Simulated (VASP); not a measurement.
Crystal: P3N.

```
P N
1.0
     4.10235    0.00000    0.00000
     0.00000    4.10235    0.00000
     0.00000    0.00000    4.10235
P N
3 1
Direct
  0.50000 0.00000 0.50000
  0.00000 0.50000 0.50000
  0.50000 0.50000 0.00000
  0.00000 0.00000 0.00000
```

The cell was generated, and may not be a known phase.

| Quantity | Value |
| --- | --- |
| Program | VASP 6.6.1 |
| Task | relaxation of cell and atoms |
| Functional | PBE |
| Potentials or basis | VASP PAW PBE potentials, release 64 (P, N) |
| Cutoff | 600 eV |
| k mesh | 4 × 4 × 4 |
| Occupations | gaussian, width 0.1 eV |
| Spin | collinear spin, ferromagnetic start |
| Starting moments | [0.0, 0.0, 0.0, 1.0] μB |

At the start: pressure -18.6 GPa; volume 17.26 Å³/atom.

**Question.** Where does the relaxation end?

**Answer.** Over 3 steps the energy falls by 357.8 meV/atom and the volume is 12.59 Å³/atom (-27.1 %); space group Pm-3m (No. 221, to 0.1 Å) before and after; moment 0.00 μB per cell.

Step by step:
```
step  energy change (eV)  largest force (eV/Å)  pressure (GPa)  volume (Å³)
   1              0.0000                0.0000          -18.60        69.04
   2             -1.4287                0.0000           -1.25        50.89
   3             -1.4310                0.0000           -0.12        50.35
```

Final structure:
```yaml
crystal:
  lattice:
    - [3.69270, 0.00000, 0.00000]
    - [0.00000, 3.69270, 0.00000]
    - [0.00000, 0.00000, 3.69270]
  atoms:
    - { symbol: P, position: [0.50000, 0.00000, 0.50000] }
    - { symbol: P, position: [0.00000, 0.50000, 0.50000] }
    - { symbol: P, position: [0.50000, 0.50000, 0.00000] }
    - { symbol: N, position: [0.00000, 0.00000, 0.00000] }
```

Caveat: the k points lie up to 0.43 Å⁻¹ apart in the final cell, too coarse for converged energies and pressures of a metal; the volume moved by over 15 % at a fixed basis, so the end points are rough.

Time and hardware: the PBE cell relaxation behind this (4 atoms in its input) took 81 s on one MPI rank of Intel Xeon (Emerald Rapids). The command was `mpirun -np 1 vasp_std > vasp.out`. The host was shared with other jobs.
